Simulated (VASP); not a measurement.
Crystal: HBr.

```
CELL_PARAMETERS angstrom
3.19105 -2.64433 0.00000
3.19105 2.64433 0.00000
0.00000 0.00000 5.33648
ATOMIC_POSITIONS crystal
H 0.94840 0.05160 0.18785
H 0.05160 0.94840 0.68785
Br 0.75299 0.24701 0.99115
Br 0.24701 0.75299 0.49115
```

- Program: VASP 6.6.1
- Task: relaxation of cell and atoms
- Functional: r2SCAN
- Dispersion: rVV10
- Potentials or basis: VASP PAW PBE potentials, release 64 (H, Br)
- Cutoff: 600 eV
- k mesh: 6 × 6 × 4
- Occupations: fermi-dirac, width 0.02 eV
- Spin: no spin polarisation

At the start: pressure -0.7 GPa; volume 22.52 Å³/atom.

**Question.** Where does the relaxation end?

**Answer.** Over 35 steps the energy falls by 3.2 meV/atom and the volume is 21.47 Å³/atom (-4.6 %); space group Cmc2_1 (No. 36, to 0.1 Å) before and after.

Step by step:
| step | energy change (eV) | largest force (eV/Å) | pressure (GPa) | volume (Å³) |
| --- | --- | --- | --- | --- |
| 1 | 0.0000 | 0.2328 | -0.66 | 90.06 |
| 2 | 0.0014 | 0.3746 | 0.56 | 88.85 |
| 3 | -0.0034 | 0.0773 | -0.11 | 89.50 |
| 4 | -0.0045 | 0.0720 | -0.11 | 89.23 |
| 5 | -0.0072 | 0.0583 | -0.09 | 88.41 |
| 6 | -0.0108 | 0.0300 | -0.01 | 86.78 |
| 7 | -0.0099 | 0.0298 | 0.20 | 83.54 |
| 8 | -0.0119 | 0.0123 | 0.07 | 85.42 |
| 9 | -0.0120 | 0.0556 | -0.06 | 85.76 |
| 10 | -0.0120 | 0.0537 | -0.07 | 85.75 |
| 11 | -0.0121 | 0.0513 | -0.06 | 85.79 |
| 12 | -0.0122 | 0.0437 | -0.06 | 85.92 |
| 13 | -0.0124 | 0.0286 | -0.05 | 86.18 |
| 14 | -0.0124 | 0.0095 | -0.03 | 86.69 |
| 15 | -0.0125 | 0.0072 | -0.04 | 86.55 |
| 16 | -0.0125 | 0.0102 | -0.03 | 86.50 |
| 17 | -0.0125 | 0.0081 | -0.04 | 86.54 |
| 18 | -0.0125 | 0.0057 | -0.03 | 86.50 |
| 19 | -0.0125 | 0.0204 | -0.01 | 86.37 |
| 20 | -0.0125 | 0.0281 | 0.03 | 86.32 |
| 21 | -0.0125 | 0.0226 | 0.02 | 86.36 |
| 22 | -0.0125 | 0.0216 | 0.04 | 86.37 |
| 23 | -0.0125 | 0.0058 | -0.01 | 86.39 |
| 24 | -0.0125 | 0.0064 | -0.02 | 86.39 |
| 25 | -0.0125 | 0.0068 | -0.04 | 86.39 |
| 26 | -0.0125 | 0.0078 | -0.03 | 86.36 |
| 27 | -0.0125 | 0.0101 | -0.02 | 86.31 |
| 28 | -0.0126 | 0.0164 | -0.04 | 86.20 |
| 29 | -0.0126 | 0.0299 | -0.05 | 86.00 |
| 30 | -0.0126 | 0.0248 | -0.04 | 86.07 |
| 31 | -0.0126 | 0.0240 | -0.06 | 86.07 |
| 32 | -0.0126 | 0.0213 | -0.03 | 86.04 |
| 33 | -0.0126 | 0.0164 | -0.03 | 86.00 |
| 34 | -0.0126 | 0.0066 | 0.01 | 85.91 |
| 35 | -0.0126 | 0.0046 | 0.01 | 85.89 |

Final structure:
```
H Br
1.0
     3.05574   -2.61292    0.00000
     3.05574    2.61292    0.00000
     0.00000    0.00000    5.37849
H Br
2 2
Direct
  0.94216 0.05784 0.18427
  0.05784 0.94216 0.68427
  0.74393 0.25607 0.99473
  0.25607 0.74393 0.49473
```

Caveat: the PAW data sets were made with another functional, which shifts forces and pressure a little.

Cost: the VASP run behind this (4 atoms in its input) needed 54 min (wall time) on one MPI rank of AMD EPYC 9R45 (Zen 5). Launch command: `mpirun -np 1 vasp_std > vasp.out`. The host was shared with other jobs, which can slow a run.
